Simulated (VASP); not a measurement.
# Ga4As3P (Pm) in VASP: relaxation of cell and atoms with PBE

Aim: the relaxation of cell and atoms of Ga4As3P with PBE.

Everything below comes from runs of VASP 6.6.1. Logs are shortened: lines on timing, memory, paths and dates and some standing lists are left out, and cuts for length are marked.

## Step 1: The cell of the first run

The structure is monoclinic, space group Pm (No. 6). The conventional cell has a = 6.257 Å, b = 3.832 Å, c = 6.637 Å, α = 90.00°, β = 90.00°, γ = 90.00°. P (site symmetry m) has 4 Ga at 2.35 Å within 3.1 Å. Within 3.1 Å of As (site symmetry m) lie 4 Ga at 2.35 Å. Within 3.1 Å of As (site symmetry m) lie 4 Ga at 2.35 Å. Within 3.1 Å of As (site symmetry m) lie 4 Ga at 2.35 Å. Within 3.1 Å of Ga (site symmetry m) lie 3 As at 2.35 Å and 1 P at 2.35 Å. Within 3.1 Å of Ga (site symmetry m) lie 4 As at 2.35 Å. Within 3.1 Å of Ga (site symmetry m) lie 2 P at 2.35 Å and 2 As at 2.35 Å. Within 3.1 Å of Ga (site symmetry m) lie 3 As at 2.35 Å and 1 P at 2.35 Å.

## Step 2: Relaxation of cell and atoms, PBE

Input file INCAR:

```
ALGO = Normal ; EDIFF = 1E-7
EDIFFG = -0.005 ; ENCUT = 600
GGA = PE ; IBRION = 2
ISIF = 3 ; ISMEAR = -1
LASPH = True ; LCHARG = False
LREAL = False ; LWAVE = False
NELM = 60 ; NSW = 80
PREC = Accurate ; SIGMA = 0.02
```

Input file KPOINTS:

```
k-points
0
Gamma
  4 6 4
```

Input file POSCAR:

```
Ga4As3P
1.0
    6.2572928689      0.0000000000      0.0000000000
    0.0000000000      3.8317776295      0.0000000000
    0.0000000000      0.0000000000      6.6368335375
P As Ga
1 3 4
Direct
    0.0000000000      0.0000000000      0.3333333333
    0.0000000000      0.5000000000      0.8333333333
    0.5000000000      0.5000000000      0.1666666667
    0.5000000000      0.0000000000      0.6666666667
    0.3750000000      0.0000000000      0.3333333333
    0.3750000000      0.5000000000      0.8333333333
    0.8750000000      0.5000000000      0.1666666667
    0.8750000000      0.0000000000      0.6666666667
```

Potentials or basis: VASP PAW PBE potentials, release 64 (P, As, Ga_d).

Command:

```console
$ cat potpaw_PBE.64/P/POTCAR potpaw_PBE.64/As/POTCAR potpaw_PBE.64/Ga_d/POTCAR > POTCAR
$ mpirun -np 1 vasp_std > vasp.out
```

OUTCAR:

```text
EDIFF = 1E-7
   EDIFFG = -0.005
   ENCUT = 600
   GGA = PE
   IBRION = 2
   ISIF = 3
   ISMEAR = -1
   LASPH = True
   LREAL = False
   NELM = 60
   NSW = 80
   PREC = Accurate

 ion  position               nearest neighbor table
   1  0.000  0.000  0.333-   7 2.35   7 2.35   8 2.35   5 2.35
   2  0.000  0.500  0.833-   8 2.35   8 2.35   7 2.35   6 2.35
   3  0.500  0.500  0.167-   5 2.35   5 2.35   6 2.35   7 2.35
   4  0.500  0.000  0.667-   6 2.35   6 2.35   5 2.35   8 2.35
   5  0.375  0.000  0.333-   3 2.35   3 2.35   4 2.35   1 2.35
   6  0.375  0.500  0.833-   4 2.35   4 2.35   3 2.35   2 2.35
   7  0.875  0.500  0.167-   1 2.35   1 2.35   2 2.35   3 2.35
   8  0.875  0.000  0.667-   2 2.35   2 2.35   1 2.35   4 2.35

  LATTYP: Found a simple orthorhombic cell.
 ALAT       =     3.8317776295
 B/A-ratio  =     1.6330000000
 C/A-ratio  =     1.7320508075

  Lattice vectors:

 A1 = (   0.0000000000,  -3.8317776295,   0.0000000000)
 A2 = (   6.2572928689,   0.0000000000,   0.0000000000)
 A3 = (   0.0000000000,   0.0000000000,   6.6368335375)

Analysis of symmetry for initial positions (statically):
=====================================================================
 Subroutine PRICEL returns:
 Original cell was already a primitive cell.

 Routine SETGRP: Setting up the symmetry group for a
 simple orthorhombic supercell.

 Subroutine GETGRP returns: Found  2 space group operations
 (whereof  2 operations were pure point group operations)
 out of a pool of  8 trial point group operations.

The static configuration has the point symmetry C_1h.

Analysis of symmetry for dynamics (positions and initial velocities):
=====================================================================
 Subroutine PRICEL returns:
 Original cell was already a primitive cell.

 Routine SETGRP: Setting up the symmetry group for a
 simple orthorhombic supercell.

 Subroutine GETGRP returns: Found  2 space group operations
 (whereof  2 operations were pure point group operations)
 out of a pool of  8 trial point group operations.

The dynamic configuration has the point symmetry C_1h.

 Subroutine INISYM returns: Found  2 space group operations
 (whereof  2 operations are pure point group operations),
 and found     1 'primitive' translations

----------------------------------------------------------------------------------------

                                     Primitive cell

  volume of cell :     159.1284

  direct lattice vectors                    reciprocal lattice vectors
     6.257292869  0.000000000  0.000000000     0.159813520  0.000000000  0.000000000
     0.000000000  3.831777629  0.000000000     0.000000000  0.260975478  0.000000000
     0.000000000  0.000000000  6.636833538     0.000000000  0.000000000  0.150674263

  length of vectors
     6.257292869  3.831777629  6.636833538     0.159813520  0.260975478  0.150674263

  position of ions in fractional coordinates (direct lattice)
     0.000000000  0.000000000  0.333333333
     0.000000000  0.500000000  0.833333333
     0.500000000  0.500000000  0.166666667
     0.500000000  0.000000000  0.666666667
     0.375000000  0.000000000  0.333333333
     0.375000000  0.500000000  0.833333333
     0.875000000  0.500000000  0.166666667
     0.875000000  0.000000000  0.666666667

  ion indices of the primitive-cell ions
   primitive index   ion index
                 1           1
                 2           2
                 3           3
                 4           4
                 5           5
                 6           6
                 7           7
                 8           8

----------------------------------------------------------------------------------------

 KPOINTS: k-points

Automatic generation of k-mesh.
 Grid dimensions read from file:
 generate k-points for:    4    6    4

 Generating k-lattice:

  Cartesian coordinates                     Fractional coordinates (reciprocal lattice)
     0.039953380  0.000000000  0.000000000     0.250000000  0.000000000  0.000000000
     0.000000000  0.043495913  0.000000000     0.000000000  0.166666667  0.000000000
     0.000000000  0.000000000  0.037668566     0.000000000  0.000000000  0.250000000

  Length of vectors
     0.039953380  0.043495913  0.037668566

  Shift w.r.t. Gamma in fractional coordinates (k-lattice)
     0.000000000  0.000000000  0.000000000

 Subroutine IBZKPT returns following result:
 ===========================================

 Found     40 irreducible k-points:

 Following reciprocal coordinates:
            Coordinates               Weight
  0.000000  0.000000  0.000000      1.000000
  0.250000  0.000000  0.000000      2.000000
  0.500000  0.000000  0.000000      1.000000
  0.000000  0.166667  0.000000      2.000000
  0.250000  0.166667  0.000000      4.000000
  0.500000  0.166667  0.000000      2.000000
[... 16 lines left out ...]
  0.250000 -0.333333 -0.250000      4.000000
  0.500000  0.333333  0.250000      4.000000
 [... further k-points ...]
   k-points           NKPTS =     40   k-points in BZ     NKDIM =     40   number of bands    NBANDS=     43
   number of dos      NEDOS =    301   number of ions     NIONS =      8
   total plane-waves  NPLWV =  86400
   dimension x,y,z NGX =    50 NGY =   32 NGZ =   54
   dimension x,y,z NGXF=   100 NGYF=   64 NGZF=  108
   ions per type =               1   3   4
   NGX,Y,Z   is equivalent  to a cutoff of  13.28, 13.88, 13.53 a.u.
   NGXF,Y,Z  is equivalent  to a cutoff of  26.57, 27.77, 27.05 a.u.
 SYSTEM =  unknown system
   PREC   = accura    normal or accurate (medium, high low for compatibility)
   ISTART =      0    job   : 0-new  1-cont  2-samecut
   ICHARG =      2    charge: 1-file 2-atom 10-const
   ISPIN  =      1    spin polarized calculation?
   LNONCOLLINEAR =      F non collinear calculations
   LSORBIT =      F    spin-orbit coupling
   LASPH  =      T    aspherical Exc in radial PAW
   ENCUT  =  600.0 eV  44.10 Ry    6.64 a.u.  12.50  7.65 13.26*2*pi/ulx,y,z
   NELM   =     60;   NELMIN=  2; NELMDL= -5     # of ELM steps
   EDIFF  = 0.1E-06   stopping-criterion for ELM
   LREAL  =      F    real-space projection
   EDIFFG = -.5E-02   stopping-criterion for IOM
   NSW    =     80    number of steps for IOM
   IBRION =      2    ionic relax: 0-MD 1-quasi-New 2-CG
   NFREE  =      1    steps in history (QN), initial steepest desc. (CG)
   ISIF   =      3    stress and relaxation
   ISYM   =      2    0-nonsym 1-usesym 2-fastsym
   POTIM  = 0.5000    time-step for ionic-motion
   TEBEG  =    0.0;   TEEND  =   0.0 temperature during run
   PSTRESS=    0.0 pullay stress
   NELECT =      72.0000    total number of electrons
   NUPDOWN=      -1.0000    fix difference up-down
   EMIN   =  10.00;   EMAX   =-10.00  energy-range for DOS
   EFERMI =   0.00;   METHOD = LEGACY
   ISMEAR =    -1;   SIGMA  =   0.02  broadening in eV -4-tet -1-fermi 0-gaus
   EFERMI_NEDOS =   21; number of points for ismear=-14 and -15
   IALGO  =     38    algorithm
   IMIX   =      4    mixing-type and parameters
     AMIX     =   0.40;   BMIX     =  1.00
     AMIX_MAG =   1.60;   BMIX_MAG =  1.00
  volume/ion in A,a.u.               =      19.89       134.23
  Fermi-wavevector in a.u.,A,eV,Ry     =   1.256810  2.375027 21.491387  1.579572
  Thomas-Fermi vector in A             =   2.390500
   LORBIT       =      0    0 simple, 1 ext, 2 COOP (PROOUT), +10 PAW based schemes
   GGA     = PE    functional components
   LHFCALC =     F    Hartree Fock is set to
   AEXX    =    0.0000 exact exchange contribution
   IVDW    =     0    specifies the selected vdW correction
   LEPSILON=     F    determine dielectric tensor
   LRPA    =     F    only Hartree local field effects (RPA)
 conjugate gradient relaxation of ions
 non-spin polarized calculation
  energy-cutoff  :      600.00
  volume of cell :      159.13
 maximum number of plane-waves:      5372
 NGX is ok and might be reduce to    50
   NGX = 25   NGY = 15   NGZ = 27

--------------------------------------- Ionic step        1  -------------------------------------------

 number of electron      72.0000001 magnetization

 Free energy of the ion-electron system (eV)
  ---------------------------------------------------
  ext. energy  EPLUGINS =         0.00000000
  ---------------------------------------------------
  free energy    TOTEN  =       -32.82922909 eV

  energy without entropy =      -32.82922909  energy(sigma->0) =      -32.82922909

 E-fermi :   5.6398     XC(G=0): -10.1025

 val. band max:        5.2198206866   @ k =   0.0000   0.0000   0.0000
 cond. band min:       6.2404608124   @ k =   0.0000   0.0000   0.0000
 fundamental gap:      1.0206401259
 Fermi energy:         5.6397981399

 k-point     1 :       0.0000    0.0000    0.0000
  band No.  band energies     occupation
      1     -10.0364      2.00000
      2     -10.0040      2.00000
      3      -9.9427      2.00000
      4      -9.8717      2.00000
      5      -9.8684      2.00000
      6      -9.8603      2.00000
[... 1093 lines left out ...]
     42       9.1690      0.00000
     43       9.7431      0.00000

 [... further k-points ...]

------------------------ aborting loop because EDIFF is reached ----------------------------------------

  FORCE on cell =-STRESS in cart. coord.  units (eV):
  Direction    XX          YY          ZZ          XY          YZ          ZX
  --------------------------------------------------------------------------------------
  -------------------------------------------------------------------------------------
  Total       14.2443372     12.6165967     12.4140237      0.0000000      0.0000000     -0.0017861
  in kB      143.4184824    127.0296491    124.9900516      0.0000000      0.0000000     -0.0179835
  external PRESSURE =     131.8127277 kB  Pullay stress =       0.0000000 kB
[... 107 lines left out ...]
  FREE ENERGIE OF THE ION-ELECTRON SYSTEM (eV)
  ---------------------------------------------------
  free  energy   TOTEN  =       -33.7751960965 eV

  energy  without entropy=      -33.7751960016  energy(sigma->0) =      -33.77519605

[... ionic steps 4 to 14 ...]

--------------------------------------- Ionic step       15  -------------------------------------------

 number of electron      72.0000008 magnetization

------------------------ aborting loop because EDIFF is reached ----------------------------------------

  FORCE on cell =-STRESS in cart. coord.  units (eV):
  Direction    XX          YY          ZZ          XY          YZ          ZX
  --------------------------------------------------------------------------------------
  -------------------------------------------------------------------------------------
  Total       -0.0042978     -0.0177011     -0.0469427      0.0000000      0.0000000      0.0066038
  in kB       -0.0374329     -0.1541731     -0.4088613      0.0000000      0.0000000      0.0575174
  external PRESSURE =      -0.2001557 kB  Pullay stress =       0.0000000 kB
[... 69 lines left out ...]
  energy  without entropy=      -33.7950109868  energy(sigma->0) =      -33.79501108

--------------------------------------- Ionic step       17  -------------------------------------------

 number of electron      72.0000007 magnetization

 Free energy of the ion-electron system (eV)
  ---------------------------------------------------
  ext. energy  EPLUGINS =         0.00000000
  ---------------------------------------------------
  free energy    TOTEN  =       -33.79504411 eV

  energy without entropy =      -33.79504395  energy(sigma->0) =      -33.79504403

 E-fermi :   4.0495     XC(G=0):  -9.4447

 val. band max:        3.8236445447   @ k =   0.0000   0.0000   0.0000
 cond. band min:       4.2702521627   @ k =   0.0000   0.0000   0.0000
 fundamental gap:      0.4466076180
 Fermi energy:         4.0494971859

 k-point     1 :       0.0000    0.0000    0.0000
  band No.  band energies     occupation
      1     -11.1279      2.00000
      2     -11.1058      2.00000
      3     -11.0624      2.00000
      4     -11.0513      2.00000
      5     -11.0218      2.00000
      6     -11.0124      2.00000
[... 1093 lines left out ...]
     42       7.6167      0.00000
     43       8.1301      0.00000

 [... further k-points ...]

------------------------ aborting loop because EDIFF is reached ----------------------------------------

  FORCE on cell =-STRESS in cart. coord.  units (eV):
  Direction    XX          YY          ZZ          XY          YZ          ZX
  --------------------------------------------------------------------------------------
  -------------------------------------------------------------------------------------
  Total        0.0167505      0.0232918      0.0242630      0.0000000      0.0000000      0.0062539
  in kB        0.1459625      0.2029635      0.2114257      0.0000000      0.0000000      0.0544957
  external PRESSURE =       0.1867839 kB  Pullay stress =       0.0000000 kB
[... 23 lines left out ...]
  FREE ENERGIE OF THE ION-ELECTRON SYSTEM (eV)
  ---------------------------------------------------
  free  energy   TOTEN  =       -33.7950441121 eV

  energy  without entropy=      -33.7950439472  energy(sigma->0) =      -33.79504403

 reached required accuracy - stopping structural energy minimisation
```

It took 46 min on 1 thread of Oxide Virtual Turin-like, shared host; peak memory 0.45 GiB.

What came out:

* Free energy: -33.7950 eV
* Relaxed volume: 22.98 Å³/atom
* Relaxed cell: a = 6.604 Å, b = 4.012 Å, c = 6.940 Å, α = 90.00°, β = 90.01°, γ = 90.00°
* Space group after relaxing (to 0.1 Å): Pm (No. 6)
* Energy gained by relaxing: 120.7 meV/atom
* Ionic steps: 17
* Pressure after relaxing: 0.0 GPa
* Largest force after relaxing: 0.005 eV/Å
* Band gap on the k mesh: 0.45 eV

Forces on the atoms (eV/Å):
```
P    0.002  0.000  0.004
As  -0.001  0.000  0.000
As  -0.003  0.000  0.004
As   0.003  0.000  0.001
Ga   0.001  0.000 -0.001
Ga   0.000  0.000 -0.002
Ga  -0.002  0.000 -0.002
Ga   0.000  0.000 -0.003
```

The path:
| step | energy change (eV) | largest force (eV/Å) | pressure (GPa) | volume (Å³) |
| --- | --- | --- | --- | --- |
| 1 | 0.0000 | 0.9426 | 13.18 | 159.13 |
| 2 | -0.7249 | 0.1769 | -4.27 | 199.86 |
| 3 | -0.9460 | 0.3458 | -0.15 | 184.48 |
| 4 | -0.9583 | 0.1986 | -0.07 | 184.16 |
| 5 | -0.9637 | 0.0763 | 0.06 | 183.74 |
| 6 | -0.9638 | 0.0760 | 0.04 | 183.76 |
| 7 | -0.9648 | 0.0419 | -0.01 | 183.92 |
| 8 | -0.9649 | 0.0487 | -0.03 | 184.00 |
| 9 | -0.9653 | 0.0295 | -0.01 | 183.92 |
| 10 | -0.9653 | 0.0280 | 0.00 | 183.90 |
| 11 | -0.9655 | 0.0224 | 0.02 | 183.86 |
| 12 | -0.9657 | 0.0198 | 0.04 | 183.83 |
| 13 | -0.9656 | 0.0379 | 0.06 | 183.76 |
| 14 | -0.9657 | 0.0247 | 0.03 | 183.81 |
| 15 | -0.9658 | 0.0105 | -0.02 | 183.95 |
| 16 | -0.9658 | 0.0109 | -0.02 | 183.95 |
| 17 | -0.9658 | 0.0048 | 0.02 | 183.86 |

Final structure:
```
P As Ga
1.0
     6.60388    0.00000   -0.00031
     0.00000    4.01187    0.00000
    -0.00032    0.00000    6.93986
P As Ga
1 3 4
Direct
  0.99907 0.00000 0.33249
  0.00135 0.50000 0.83385
  0.49963 0.50000 0.16972
  0.50174 0.00000 0.66396
  0.36349 0.00000 0.33323
  0.37775 0.50000 0.83361
  0.87821 0.50000 0.17430
  0.87876 0.00000 0.65884
```

Caveat: the volume moved by over 15 % at a fixed basis, so the end points are rough; semilocal functionals underestimate gaps, and a narrow one can read as zero.
